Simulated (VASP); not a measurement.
A run of VASP 6.6.1 is set up as follows.

File INCAR:

```
SYSTEM = Zn2CdSe3
  PREC = Accurate
  ENCUT = 500
  EDIFF = 1E-7
  ISMEAR = 0
  SIGMA = 0.1
  LREAL = .FALSE.
  LASPH = .TRUE.
  NELM = 120
  ALGO = Normal
  ISIF = 3
  LWAVE = .FALSE.
  LCHARG = .FALSE.
  GGA = PE
  IBRION = 2
  NSW = 80
  EDIFFG = -0.025
  GGA_COMPAT = .FALSE.
  NELMIN = 4
```

The input KPOINTS:

```
Automatic mesh
0
G
  6 6 1
  0 0 0
```

Contents of POSCAR:

```
Zn2CdSe3
1.0
    4.1264841502     -0.0512689813      0.0342109859
   -2.1076423153      3.6648167933      0.0123161290
    0.1696346200      0.1684553774     20.5142015389
Zn Cd Se
4 2 6
Direct
    0.3286333789      0.6585826774      0.9967994891
    0.3326894170      0.6530439550      0.3393415154
    0.6669521000      0.3565331549      0.5019234821
    0.6490498793      0.3325911547      0.8376992397
    0.3428442024      0.6629351626      0.6707838695
    0.6647320131      0.3334357378      0.1710719286
    0.3186828857      0.6552533094      0.1163951603
    0.3419865780      0.6680185164      0.4575107413
    0.3244764276      0.6479919064      0.7969612445
    0.6669329272      0.3407139841      0.3001484402
    0.6923031174      0.3487455022      0.6193843855
    0.6707170734      0.3421549392      0.9619805037
```

Potentials or basis: VASP PAW PBE potentials, release 64 (Zn, Cd, Se).

Command:

```console
$ cat potpaw_PBE.64/Zn/POTCAR potpaw_PBE.64/Cd/POTCAR potpaw_PBE.64/Se/POTCAR > POTCAR
$ mpirun -np 1 vasp_std > vasp.out
```

Question: What does it give for the relaxed volume?

Answer: 25.67 Å³/atom.

Question: Predict the space group after relaxing (to 0.1 Å).

Answer: Cmc2_1 (No. 36).

Question: Predict the relaxed cell.

Answer: a = 4.154 Å, b = 4.152 Å, c = 20.603 Å, α = 90.03°, β = 90.06°, γ = 119.91°.

The path:
| step | energy change (eV) | largest force (eV/Å) | pressure (GPa) | volume (Å³) |
| --- | --- | --- | --- | --- |
| 1 | 0.0000 | 0.7190 | 0.33 | 307.97 |
| 2 | -0.1732 | 0.3713 | -0.34 | 310.30 |
| 3 | -0.1922 | 0.2612 | -0.54 | 311.35 |
| 4 | -0.2181 | 0.1706 | 0.10 | 307.44 |
| 5 | -0.2198 | 0.1420 | 0.32 | 306.20 |
| 6 | -0.2294 | 0.0893 | 0.06 | 307.62 |
| 7 | -0.2305 | 0.0787 | -0.06 | 308.33 |
| 8 | -0.2329 | 0.0464 | -0.03 | 308.09 |
| 9 | -0.2333 | 0.0531 | -0.01 | 307.92 |
| 10 | -0.2341 | 0.0343 | 0.02 | 307.77 |
| 11 | -0.2342 | 0.0342 | 0.03 | 307.71 |
| 12 | -0.2346 | 0.0219 | -0.02 | 308.01 |

Timing: the PBE cell relaxation behind this (12 atoms in its input) took 87 min on one MPI rank of Intel Xeon Platinum 8259CL (Skylake/Cascade Lake). The host was shared with other jobs.
